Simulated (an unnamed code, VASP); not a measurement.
# Al3GaN4 in VASP and in the unnamed code

File POSCAR:

```
Al3GaN4
1.0
    5.0380821461      0.0000000000      0.0000900999
    0.0000000000      3.1249488270      0.0000000000
   -0.0031285167      0.0000000000      5.2480812294
Al Ga N
3 1 4
Direct
    0.4992533301      0.5000000000      0.1682337679
   -0.0005463214      0.5000000000      0.8341706170
   -0.0001465916      0.0000000000      0.3305357611
    0.4976102195      0.0000000000      0.6673543780
    0.1116045991      0.0000000000      0.6694394055
    0.1242230695      0.5000000000      0.1701885368
    0.6268523435      0.5000000000      0.8374636344
    0.6247483511      0.0000000000      0.3226148993
```

INCAR.step1

```
ALGO = Normal
EDIFF = 1E-4
ENCUT = 520
GGA = PE
ISMEAR = 0
LASPH = True
LCHARG = False
LREAL = False
LWAVE = True
NBANDS = 31
NELM = 60
PREC = Accurate
SIGMA = 0.02
```

Contents of INCAR.step2:

```
ALGO = Normal
EDIFF = 1E-7
ENCUT = 520
ISIF = 2
ISMEAR = 0
ISTART = 1
LASPH = True
LCHARG = False
LMIXTAU = True
LREAL = False
LWAVE = False
METAGGA = R2SCAN
NBANDS = 31
NELM = 60
PREC = Accurate
SIGMA = 0.02
```

KPOINTS

```
k-points
0
Gamma
  6 8 4
```

Input for the unnamed code:

```yaml
crystal:
  lattice:
    - [5.0380821461, 0.0, 9.00999e-05]
    - [0.0, 3.124948827, 0.0]
    - [-0.0031285167, 0.0, 5.2480812294]
  atoms:
    - { symbol: Al, position: [0.4992533301, 0.5, 0.1682337679] }
    - { symbol: Al, position: [-0.0005463214, 0.5, 0.834170617] }
    - { symbol: Al, position: [-0.0001465916, 0.0, 0.3305357611] }
    - { symbol: Ga, position: [0.4976102195, 0.0, 0.667354378] }
    - { symbol: "N", position: [0.1116045991, 0.0, 0.6694394055] }
    - { symbol: "N", position: [0.1242230695, 0.5, 0.1701885368] }
    - { symbol: "N", position: [0.6268523435, 0.5, 0.8374636344] }
    - { symbol: "N", position: [0.6247483511, 0.0, 0.3226148993] }
basis:
  ecutwfc: 500
kpoints:
  mp_grid: { grid: [6, 8, 4] }
  band_path: { path: [VBM, CBM], npoints: 2 }
hamiltonian:
  xc: r2scan
scf:
  occupations: { method: gaussian, width: 0.02 }
output:
  forces: true
  stress: true
  eigenvalues: true
checkpoint:
  read: start.run
  write: ck
  compress: false
  write_wavefunctions: false
  write_every: 100000
```

Alike in both runs: task single point; functional r2SCAN; k mesh 6 × 8 × 4; occupations gaussian, width 0.02 eV; no spin polarisation.

|  | VASP | unnamed code |
| --- | --- | --- |
| version | VASP 6.6.1 | unnamed code |
| potentials or method | VASP PAW PBE potentials, release 64 (Al, Ga_d, N) | scalar-relativistic, plane waves, PAW |
| plane-wave cutoff (eV) | 520 | 500 |
| valence electrons in the cell | 42 | 42 |

VASP gave:

| Property | Result |
| --- | --- |
| gap on the k mesh at the Fermi level (eV) | 4.33 |
| least direct gap on the mesh (eV) | 4.33 |
| pressure (GPa) | 6.8 |
| traceless stress, the component that is largest in VASP (GPa) | 5.63 |
| rms of the force components (eV/Å) | 0.029 |

Problem. Which values does the unnamed code return?

Solution. gap on the k mesh at the Fermi level (eV): 4.31; least direct gap on the mesh (eV): 4.31; pressure (GPa): 6.8; traceless stress, the component that is largest in VASP (GPa): 5.58; rms of the force components (eV/Å): 0.000.

VASP's potentials were made for PBE, not for r2SCAN. Atom by atom the forces differ by 0.029 eV/Å (rms over components).

How long it took:

|  | VASP | unnamed code |
| --- | --- | --- |
| wall time | not given | 20 s |
| run on | 1 core | 2 threads |
| processor | Intel Xeon 8259CL | Intel Xeon 6975P-C (Granite Rapids) |
| launch command | `mpirun -np 1 vasp_std > vasp.out` | `dft run input.yaml --threads 2 --pin off --max-ram 5120MiB --backend cpu --events-out ev --progress --plain --runs-dir out` |

Each run was timed once on a shared host, so it is rough. A time includes anything else that the run computed. The unnamed code was a development build.
